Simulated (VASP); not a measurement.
**TaSi6O16 (a cell with a defect): single point with PBE**

System: TaSi6O16 (a cell with a defect).

```
Si Ta O
1.0
     0.00000    5.08139    7.09441
     5.08139    0.00000    7.09441
     5.08139    5.08139    0.00000
Si Ta O
6 1 16
Direct
  0.23777 0.23916 0.49433
  0.77892 0.73960 0.93607
  0.58846 0.13632 0.62485
  0.39515 0.88358 0.33085
  0.89413 0.32777 0.89116
  0.98333 0.99748 0.30677
  0.46632 0.51357 0.75369
  0.12393 0.24333 0.74776
  0.59326 0.84279 0.14264
  0.46889 0.27712 0.80453
  0.03571 0.77839 0.37357
  0.43019 0.24692 0.47385
  0.98702 0.70852 0.88823
  0.17809 0.01317 0.25994
  0.74533 0.38539 0.75277
  0.89365 0.14988 0.08716
  0.44604 0.65648 0.47365
  0.37263 0.98691 0.49113
  0.79090 0.53144 0.97108
  0.33172 0.66669 0.93795
  0.78513 0.14716 0.48521
  0.09590 0.38865 0.33350
  0.64158 0.90895 0.74713
```

* Program: VASP 6.6.1
* Task: single point
* Functional: PBE
* Potentials or basis: VASP PAW PBE potentials, release 64 (Si, Ta_pv, O)
* Cutoff: 520 eV
* k mesh: 1 × 1 × 1
* Occupations: fermi-dirac, width 0.01 eV
* Spin: no spin polarisation
* Dipole correction: no
* Charge: -3
* Further INCAR settings: ALGO = Normal; EDIFF = 1e-06; NBANDS = 82; NELECT = 134.0

The largest force is 0.435 eV/Å.

Forces in eV/Å, atoms in the order of the input:
```
Si   0.022  0.132  0.023
Si   0.059 -0.053 -0.125
Si   0.045 -0.027  0.010
Si  -0.017  0.005  0.010
Si   0.006  0.011  0.009
Si   0.079 -0.062  0.120
Ta  -0.300 -0.016 -0.155
O   -0.042  0.009  0.015
O   -0.047  0.002 -0.002
O   -0.029  0.016 -0.062
O   -0.069  0.069 -0.118
O   -0.001 -0.016 -0.033
O   -0.051  0.063  0.120
O   -0.008 -0.028 -0.008
O   -0.029  0.065  0.061
O    0.027  0.019 -0.036
O   -0.045 -0.098  0.065
O    0.019 -0.007  0.020
O    0.006 -0.021  0.026
O    0.427  0.064  0.053
O   -0.036  0.011  0.026
O   -0.004 -0.154 -0.012
O   -0.010  0.018 -0.006
```

Levels at points of the mesh, in eV from the Fermi level:
```tsv
k point	band 65	band 66	band 67	band 68	band 69	band 70
(0.00, 0.00, 0.00)	-0.48	-0.33	-0.24	2.75	3.20	3.34
```

Run time: 43 s on 1 thread of AMD EPYC 9R45 96-Core Processor (Zen 5), with other jobs on the host, peak memory 0.53 GiB.

Caveat: the k points lie up to 0.98 Å⁻¹ apart; the cell carries a net charge on a neutralising background, which shifts energy and pressure; the cell is charged against a uniform background, so pressure and absolute levels hang on convention; spin-orbit coupling is left out, which moves the levels of the heavy elements.
